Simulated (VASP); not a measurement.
# ScAlN2 (P4/mmm) in VASP: further runs

The runs below take ScAlN2 through single point, with PBE.

Everything below comes from runs of VASP 6.6.1. Logs are shortened: lines on timing, memory, paths and dates and some standing lists are left out, and cuts for length are marked.

### Step 1. The cell of the first run

It takes space group P4/mmm (No. 123, tetragonal). The conventional cell has a = 3.045 Å, b = 3.045 Å, c = 4.319 Å, α = 90.00°, β = 90.00°, γ = 90.00°. Sc (site symmetry 4/mmm) has 6 N at 2.15 to 2.16 Å within 2.8 Å. Within 2.8 Å of N (site symmetry 4/mmm) lie 4 Al at 2.15 Å and 2 Sc at 2.16 Å. Within 2.8 Å of N (site symmetry 4/mmm) lie 4 Sc at 2.15 Å and 2 Al at 2.16 Å. Within 2.8 Å of Al (site symmetry 4/mmm) lie 6 N at 2.15 to 2.16 Å.

### Step 2. Single point, PBE

The input, INCAR:

```
  PREC = Accurate
  ENCUT = 600
  EDIFF = 1E-6
  ISMEAR = 0
  SIGMA = 0.01
  LREAL = False
  LASPH = True
  NELM = 120
  ALGO = Normal
  ISIF = 2
  LWAVE = False
  LCHARG = False
  GGA = PE
  NBANDS = 20
  GGA_COMPAT = False
```

The input, KPOINTS:

```
Automatic mesh
0
Gamma
  4 4 4
```

The input, POSCAR:

```
ScAlN2
1.0
    3.0446085499      0.0000000000      0.0000000000
    0.0000000000      3.0446085499      0.0000000000
    0.0000000000      0.0000000000      4.3189807773
Sc N Al
1 2 1
Direct
    0.0000000000      0.0000000000      0.0000000000
    0.0000000000      0.0000000000      0.5000000000
    0.5000000000      0.5000000000      0.0000000000
    0.5000000000      0.5000000000      0.5000000000
```

Potentials or basis: VASP PAW PBE potentials, release 64 (Sc_sv, N, Al).

On the command line:

```bash
$ cat potpaw_PBE.64/Sc_sv/POTCAR potpaw_PBE.64/N/POTCAR potpaw_PBE.64/Al/POTCAR > POTCAR
$ mpirun -np 1 vasp_std > vasp.out
```

OUTCAR:

```text
PREC = Accurate
   ENCUT = 600
   EDIFF = 1E-6
   ISMEAR = 0
   LREAL = False
   LASPH = True
   NELM = 120
   ISIF = 2
   GGA = PE

 ion  position               nearest neighbor table
   1  0.000  0.000  0.000-   3 2.15   3 2.15   3 2.15   3 2.15   2 2.16   2 2.16   4 3.05   4 3.05
                             4 3.05   4 3.05   4 3.05   4 3.05   4 3.05   4 3.05
   2  0.000  0.000  0.500-   4 2.15   4 2.15   4 2.15   4 2.15   1 2.16   1 2.16
   3  0.500  0.500  0.000-   1 2.15   1 2.15   1 2.15   1 2.15   4 2.16   4 2.16
   4  0.500  0.500  0.500-   2 2.15   2 2.15   2 2.15   2 2.15   3 2.16   3 2.16   1 3.05   1 3.05
                             1 3.05   1 3.05   1 3.05   1 3.05   1 3.05   1 3.05

  LATTYP: Found a simple tetragonal cell.
 ALAT       =     3.0446085499
 C/A-ratio  =     1.4185668556

  Lattice vectors:

 A1 = (   3.0446085499,   0.0000000000,   0.0000000000)
 A2 = (   0.0000000000,   3.0446085499,   0.0000000000)
 A3 = (   0.0000000000,   0.0000000000,   4.3189807773)

Analysis of symmetry for initial positions (statically):
=====================================================================
 Subroutine PRICEL returns:
 Original cell was already a primitive cell.

 Routine SETGRP: Setting up the symmetry group for a
 simple tetragonal supercell.

 Subroutine GETGRP returns: Found 16 space group operations
 (whereof 16 operations were pure point group operations)
 out of a pool of 16 trial point group operations.

The static configuration has the point symmetry D_4h.

Analysis of symmetry for dynamics (positions and initial velocities):
=====================================================================
 Subroutine PRICEL returns:
 Original cell was already a primitive cell.

 Routine SETGRP: Setting up the symmetry group for a
 simple tetragonal supercell.

 Subroutine GETGRP returns: Found 16 space group operations
 (whereof 16 operations were pure point group operations)
 out of a pool of 16 trial point group operations.

The dynamic configuration has the point symmetry D_4h.

 Subroutine INISYM returns: Found 16 space group operations
 (whereof 16 operations are pure point group operations),
 and found     1 'primitive' translations

----------------------------------------------------------------------------------------

                                     Primitive cell

  volume of cell :      40.0354

  direct lattice vectors                    reciprocal lattice vectors
     3.044608550  0.000000000  0.000000000     0.328449449  0.000000000  0.000000000
     0.000000000  3.044608550  0.000000000     0.000000000  0.328449449  0.000000000
     0.000000000  0.000000000  4.318980777     0.000000000  0.000000000  0.231536108

  length of vectors
     3.044608550  3.044608550  4.318980777     0.328449449  0.328449449  0.231536108

  position of ions in fractional coordinates (direct lattice)
     0.000000000  0.000000000  0.000000000
     0.000000000  0.000000000  0.500000000
     0.500000000  0.500000000  0.000000000
     0.500000000  0.500000000  0.500000000

  ion indices of the primitive-cell ions
   primitive index   ion index
                 1           1
                 2           2
                 3           3
                 4           4

----------------------------------------------------------------------------------------

 KPOINTS: Automatic mesh

Automatic generation of k-mesh.
 Grid dimensions read from file:
 generate k-points for:    4    4    4

 Generating k-lattice:

  Cartesian coordinates                     Fractional coordinates (reciprocal lattice)
     0.082112362  0.000000000  0.000000000     0.250000000  0.000000000  0.000000000
     0.000000000  0.082112362  0.000000000     0.000000000  0.250000000  0.000000000
     0.000000000  0.000000000  0.057884027     0.000000000  0.000000000  0.250000000

  Length of vectors
     0.082112362  0.082112362  0.057884027

  Shift w.r.t. Gamma in fractional coordinates (k-lattice)
     0.000000000  0.000000000  0.000000000

 Subroutine IBZKPT returns following result:
 ===========================================

 Found     18 irreducible k-points:

 Following reciprocal coordinates:
            Coordinates               Weight
  0.000000  0.000000  0.000000      1.000000
  0.250000  0.000000  0.000000      4.000000
  0.500000  0.000000  0.000000      2.000000
  0.250000  0.250000  0.000000      4.000000
  0.500000  0.250000  0.000000      4.000000
  0.500000  0.500000  0.000000      1.000000
[... 10 lines left out ...]
  0.500000  0.250000  0.500000      4.000000
  0.500000  0.500000  0.500000      1.000000
   k-points           NKPTS =     18   k-points in BZ     NKDIM =     18   number of bands    NBANDS=     20
   number of dos      NEDOS =    301   number of ions     NIONS =      4
   total plane-waves  NPLWV =  20736
   dimension x,y,z NGX =    24 NGY =   24 NGZ =   36
   dimension x,y,z NGXF=    48 NGYF=   48 NGZF=   72
   ions per type =               1   2   1
   NGX,Y,Z   is equivalent  to a cutoff of  13.10, 13.10, 13.86 a.u.
   NGXF,Y,Z  is equivalent  to a cutoff of  26.21, 26.21, 27.71 a.u.
 SYSTEM =  unknown system
   PREC   = accura    normal or accurate (medium, high low for compatibility)
   ISTART =      0    job   : 0-new  1-cont  2-samecut
   ICHARG =      2    charge: 1-file 2-atom 10-const
   ISPIN  =      1    spin polarized calculation?
   LNONCOLLINEAR =      F non collinear calculations
   LSORBIT =      F    spin-orbit coupling
   LASPH  =      T    aspherical Exc in radial PAW
   ENCUT  =  600.0 eV  44.10 Ry    6.64 a.u.   6.08  6.08  8.63*2*pi/ulx,y,z
   NELM   =    120;   NELMIN=  2; NELMDL= -5     # of ELM steps
   EDIFF  = 0.1E-05   stopping-criterion for ELM
   LREAL  =      F    real-space projection
   EDIFFG = 0.1E-04   stopping-criterion for IOM
   NSW    =      0    number of steps for IOM
   IBRION =     -1    ionic relax: 0-MD 1-quasi-New 2-CG
   NFREE  =      0    steps in history (QN), initial steepest desc. (CG)
   ISIF   =      2    stress and relaxation
   ISYM   =      2    0-nonsym 1-usesym 2-fastsym
   POTIM  = 0.5000    time-step for ionic-motion
   TEBEG  =    0.0;   TEEND  =   0.0 temperature during run
   PSTRESS=    0.0 pullay stress
   NELECT =      24.0000    total number of electrons
   NUPDOWN=      -1.0000    fix difference up-down
   EMIN   =  10.00;   EMAX   =-10.00  energy-range for DOS
   EFERMI =   0.00;   METHOD = LEGACY
   ISMEAR =     0;   SIGMA  =   0.01  broadening in eV -4-tet -1-fermi 0-gaus
   EFERMI_NEDOS =   21; number of points for ismear=-14 and -15
   IALGO  =     38    algorithm
   IMIX   =      4    mixing-type and parameters
     AMIX     =   0.40;   BMIX     =  1.00
     AMIX_MAG =   1.60;   BMIX_MAG =  1.00
  volume/ion in A,a.u.               =      10.01        67.54
  Fermi-wavevector in a.u.,A,eV,Ry     =   1.380375  2.608531 25.925030  1.905436
  Thomas-Fermi vector in A             =   2.505258
   LORBIT       =      0    0 simple, 1 ext, 2 COOP (PROOUT), +10 PAW based schemes
   GGA     = PE    functional components
   LHFCALC =     F    Hartree Fock is set to
   AEXX    =    0.0000 exact exchange contribution
   IVDW    =     0    specifies the selected vdW correction
   LEPSILON=     F    determine dielectric tensor
   LRPA    =     F    only Hartree local field effects (RPA)
 non-spin polarized calculation
 Gauss-broadening in eV      SIGMA  =   0.01
  energy-cutoff  :      600.00
  volume of cell :       40.04
 maximum number of plane-waves:      1368
   NGX = 13   NGY = 13   NGZ = 17

 number of electron      24.0000006 magnetization

 Free energy of the ion-electron system (eV)
  ---------------------------------------------------
  ext. energy  EPLUGINS =         0.00000000
  ---------------------------------------------------
  free energy    TOTEN  =       -32.10722825 eV

  energy without entropy =      -32.10722825  energy(sigma->0) =      -32.10722825

 E-fermi :   7.6522     XC(G=0): -12.0025

 val. band max:        7.5451815059   @ k =   0.0000   0.0000   0.0000
 cond. band min:       8.1869933041   @ k =   0.0000   0.0000   0.0000
 fundamental gap:      0.6418117982
 Fermi energy:         7.6521837344

 k-point     1 :       0.0000    0.0000    0.0000
  band No.  band energies     occupation
      1     -40.2744      2.00000
      2     -19.0739      2.00000
      3     -18.7804      2.00000
      4     -18.7804      2.00000
      5      -8.1433      2.00000
      6      -5.7527      2.00000
[... 12 lines left out ...]
     19      15.3996      0.00000
     20      17.7017      0.00000

 k-point     2 :       0.2500    0.0000    0.0000
  band No.  band energies     occupation
      1     -40.2457      2.00000
      2     -19.0984      2.00000
      3     -19.0412      2.00000
      4     -18.7395      2.00000
      5      -7.4407      2.00000
      6      -5.4041      2.00000
[... 12 lines left out ...]
     19      16.5265      0.00000
     20      18.3428      0.00000

 k-point     3 :       0.5000    0.0000    0.0000
  band No.  band energies     occupation
      1     -40.2167      2.00000
      2     -19.3968      2.00000
      3     -19.0083      2.00000
      4     -18.6981      2.00000
      5      -6.4053      2.00000
      6      -5.3100      2.00000
[... 12 lines left out ...]
     19      16.7595      0.00000
     20      16.9610      0.00000

 k-point     4 :       0.2500    0.2500    0.0000
  band No.  band energies     occupation
      1     -40.2179      2.00000
      2     -19.0616      2.00000
      3     -19.0114      2.00000
      4     -18.9965      2.00000
      5      -6.9024      2.00000
      6      -5.3897      2.00000
[... 291 lines left out ...]
 k-point    17 :       0.5000    0.2500    0.5000
  band No.  band energies     occupation
      1     -40.1890      2.00000
      2     -19.2985      2.00000
      3     -19.0399      2.00000
      4     -18.9554      2.00000
      5      -5.5380      2.00000
      6      -5.4311      2.00000
[... 12 lines left out ...]
     19      15.9085      0.00000
     20      15.9970      0.00000

 k-point    18 :       0.5000    0.5000    0.5000
  band No.  band energies     occupation
      1     -40.1620      2.00000
      2     -19.2042      2.00000
      3     -19.2042      2.00000
      4     -19.0086      2.00000
      5      -5.9743      2.00000
      6      -4.9735      2.00000
[... 12 lines left out ...]
     19      16.8153      0.00000
     20      16.9071      0.00000

------------------------ aborting loop because EDIFF is reached ----------------------------------------

  FORCE on cell =-STRESS in cart. coord.  units (eV):
  Direction    XX          YY          ZZ          XY          YZ          ZX
  --------------------------------------------------------------------------------------
  -------------------------------------------------------------------------------------
  Total        1.2029355      1.2029355      0.9664100      0.0000000      0.0000000      0.0000000
  in kB       48.1402941     48.1402941     38.6747743      0.0000000      0.0000000      0.0000000
  external PRESSURE =      44.9851208 kB  Pullay stress =       0.0000000 kB

 VOLUME and BASIS-vectors are now :
 -----------------------------------------------------------------------------
  energy-cutoff  :      600.00
  volume of cell :       40.04
      direct lattice vectors                 reciprocal lattice vectors
     3.044608550  0.000000000  0.000000000     0.328449449  0.000000000  0.000000000
     0.000000000  3.044608550  0.000000000     0.000000000  0.328449449  0.000000000
     0.000000000  0.000000000  4.318980777     0.000000000  0.000000000  0.231536108

 POSITION                                       TOTAL-FORCE (eV/Angst)
 -----------------------------------------------------------------------------------
      0.00000      0.00000      0.00000         0.000000      0.000000      0.000000
      0.00000      0.00000      2.15949         0.000000      0.000000      0.000000
      1.52230      1.52230      0.00000         0.000000      0.000000      0.000000
      1.52230      1.52230      2.15949         0.000000      0.000000      0.000000
 -----------------------------------------------------------------------------------
    total drift:                                0.000000     -0.000000     -0.000000

  FREE ENERGIE OF THE ION-ELECTRON SYSTEM (eV)
  ---------------------------------------------------
  free  energy   TOTEN  =       -32.1072282463 eV

  energy  without entropy=      -32.1072282463  energy(sigma->0) =      -32.10722825
```

Wall time 16 s (1 thread of AMD EPYC 7R43 (Zen 3), shared host); peak memory 0.13 GiB.

Results:

| Quantity | Value |
| --- | --- |
| Free energy | -32.1072 eV |
| Pressure | 4.5 GPa |
| Band gap on the k mesh | 0.64 eV |

Levels at points of the mesh, in eV from the valence-band top:
```csv
k point,band 8,band 9,band 10,band 11,band 12,band 13,band 14,band 15,band 16,band 17
"(0.00, 0.00, 0.00)",-2.14,-2.14,-0.05,0.00,0.00,0.64,2.36,3.87,3.87,4.63
"(0.50, 0.00, 0.00)",-4.60,-4.48,-2.91,-1.68,-1.28,4.42,4.68,5.24,6.44,6.62
"(0.50, 0.50, 0.00)",-5.57,-3.02,-1.25,-1.25,-0.77,1.17,1.17,2.10,5.74,6.22
"(0.00, 0.00, 0.50)",-4.05,-2.25,-2.25,-0.48,-0.48,0.92,4.66,5.23,5.24,5.24
"(0.50, 0.00, 0.50)",-5.01,-2.96,-2.87,-1.65,-1.49,4.78,5.14,5.46,5.46,5.62
"(0.50, 0.50, 0.50)",-5.70,-4.19,-2.85,-2.26,-2.26,3.91,3.91,5.54,6.23,6.74
```

Caveat: the k points lie up to 0.52 Å⁻¹ apart; semilocal functionals underestimate gaps, and a narrow one can read as zero.

### Step 3. Single point, PBE

The input, INCAR:

```
SYSTEM = ScAlN2
PREC = Accurate ; ENCUT = 600
EDIFF = 1E-6 ; ISMEAR = 0
SIGMA = 0.01 ; LREAL = .False.
LASPH = .True. ; NELM = 120
ALGO = Normal ; ISIF = 2
LWAVE = .False. ; LCHARG = .True.
GGA = PE ; LELF = .True.
LVHAR = .True. ; NBANDS = 20
GGA_COMPAT = .False.
```

The input, KPOINTS:

```
regular mesh
0
Gamma
  4 4 4
  0 0 0
```

POSCAR is that of step 2.

Potentials or basis: VASP PAW PBE potentials, release 64 (Sc_sv, N, Al).

On the command line:

```bash
$ cat potpaw_PBE.64/Sc_sv/POTCAR potpaw_PBE.64/N/POTCAR potpaw_PBE.64/Al/POTCAR > POTCAR
$ mpirun -np 1 vasp_std > vasp.out
```

Run time: 17 s. Hardware: 1 thread of AMD EPYC 7R43 (Zen 3), shared host; peak memory 0.13 GiB.

It converged, with:

```yaml
Free_energy: -32.1072 eV
Pressure: 4.5 GPa
Band_gap_on_the_k_mesh: 0.64 eV
```

Stress tensor (GPa, compression positive):
```
4.81 0.00 0.00
0.00 4.81 0.00
0.00 0.00 3.87
```

Levels at points of the mesh, in eV from the valence-band top:
| k point | band 8 | band 9 | band 10 | band 11 | band 12 | band 13 | band 14 | band 15 | band 16 | band 17 |
| --- | --- | --- | --- | --- | --- | --- | --- | --- | --- | --- |
| (0.00, 0.00, 0.00) | -2.14 | -2.14 | -0.05 | 0.00 | 0.00 | 0.64 | 2.36 | 3.87 | 3.87 | 4.63 |
| (0.50, 0.00, 0.00) | -4.60 | -4.48 | -2.91 | -1.68 | -1.28 | 4.42 | 4.68 | 5.24 | 6.44 | 6.62 |
| (0.50, 0.50, 0.00) | -5.57 | -3.02 | -1.25 | -1.25 | -0.77 | 1.17 | 1.17 | 2.10 | 5.74 | 6.22 |
| (0.00, 0.00, 0.50) | -4.05 | -2.25 | -2.25 | -0.48 | -0.48 | 0.92 | 4.66 | 5.23 | 5.24 | 5.24 |
| (0.50, 0.00, 0.50) | -5.01 | -2.96 | -2.87 | -1.65 | -1.49 | 4.78 | 5.14 | 5.46 | 5.46 | 5.62 |
| (0.50, 0.50, 0.50) | -5.70 | -4.19 | -2.85 | -2.26 | -2.26 | 3.91 | 3.91 | 5.54 | 6.23 | 6.74 |

Caveat: the k points lie up to 0.52 Å⁻¹ apart; semilocal functionals underestimate gaps, and a narrow one can read as zero. A k mesh can miss the band edges.
